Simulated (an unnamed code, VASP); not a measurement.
One calculation of Hf, two programs

```
Hf
1.0
    -1.78061    1.78061    1.78061
     1.78061   -1.78061    1.78061
     1.78061    1.78061   -1.78061
Hf
1
Direct
  0.00000 0.00000 0.00000
```

Alike in both runs: task single point; functional HSE06; k mesh 6 × 6 × 6; occupations fermi-dirac, width 0.05 eV; no spin polarisation.

|  | VASP | unnamed code |
| --- | --- | --- |
| version | VASP 6.6.1 | unnamed code |
| potentials or method | VASP PAW PBE potentials, release 64 (Hf_pv) | unnamed-code PAW |
| plane-wave cutoff (eV) | 520 | 420 |
| valence electrons in the cell | 10 | 26 |

The unnamed code gave:

```
gap on the k mesh at the Fermi level (eV) : none
pressure (GPa)                            : 2.2
```

Task: What did VASP give for the same quantities?

Result: gap on the k mesh at the Fermi level (eV): none; pressure (GPa): 0.3.

A gap of «none» marks a metal or a gap that the smearing closes. The functional is the same, so the differences come from potentials, cutoffs and numerics. VASP's potentials hold 10 valence electrons a cell and the unnamed code's 26, so a difference there can come from the potentials and not from the codes.

The k mesh is coarse, so the values compare programs but aren't converged. Spin-orbit coupling is off throughout.

Cost of the runs:

- unnamed code: 16 s of wall time on 1 NVIDIA H100 GPU, with 2 threads of an AMD EPYC 7R13 (Zen 3).

Each run was timed once on a host shared with other jobs, which can slow it. A run may also have computed things that aren't shown. The unnamed code was a development build.
